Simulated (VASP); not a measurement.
Write the native input for VASP 6.6.1 that does the following.

- Task: relaxation of cell and atoms
- Functional: PBE
- Potentials or basis: VASP PAW PBE potentials, release 64 (In_d, Sb, As)
- Cutoff: 600 eV
- k mesh: 12 × 2 × 12
- Occupations: gaussian, width 0.1 eV
- Spin: no spin polarisation
- Dipole correction: no
- Further INCAR settings: ALGO = Fast; EDIFF = 1e-06; IBRION = 2; EDIFFG = -0.01; NSW = 100; ISIF = 3

The structure of In3Sb2As lies in POSCAR:

```
In3Sb2As
1.0
    3.0136320578      0.0000000000      0.0000000000
    0.0000000000     18.3945659165      0.0000000000
    0.0000000000      0.0000000000      3.0110387393
In Sb As
3 2 1
Direct
    0.0000000000      0.1599909511      0.9091714921
    0.0000000000      0.5000000000      0.8401477393
    0.0000000000      0.8400090489      0.9091714921
    0.0000000000      0.3301371633      0.8862774989
    0.0000000000      0.6698628367      0.8862774989
    0.0000000000      0.0000000000      0.8189542787
```

These files were run (other wordings do the same):

INCAR

```
ALGO = Fast
EDIFF = 1E-6
EDIFFG = -0.01
ENCUT = 600
GGA = PE
IBRION = 2
ISIF = 3
ISMEAR = 0
LASPH = True
LCHARG = False
LREAL = False
LWAVE = False
NELM = 80
NSW = 100
PREC = Accurate
SIGMA = 0.1
```

KPOINTS

```
k-points
0
Gamma
  12 2 12
```

Potentials or basis: VASP PAW PBE potentials, release 64 (In_d, Sb, As).

Launch:

```sh
$ cat potpaw_PBE.64/In_d/POTCAR potpaw_PBE.64/Sb/POTCAR potpaw_PBE.64/As/POTCAR > POTCAR
$ mpirun -np 1 vasp_std > vasp.out
```

It gave:

* Relaxed volume: 28.02 Å³/atom
* Relaxed cell: a = 3.038 Å, b = 18.208 Å, c = 3.040 Å, α = 90.00°, β = 90.00°, γ = 90.00°
* Space group after relaxing (to 0.1 Å): Pmm2 (No. 25)
* Energy gained by relaxing: 4.6 meV/atom
* Ionic steps: 22
* Pressure after relaxing: 0.0 GPa
* Largest force after relaxing: 0.009 eV/Å
* Band gap on the k mesh: zero (bands 27 and 28 overlap by 4.76 eV)

Caveat: spin-orbit coupling is left out, which moves the levels of the heavy elements.

It took 2.5 h on 1 thread of Oxide Virtual Turin-like Processor, on a shared host, peak memory 0.73 GiB.
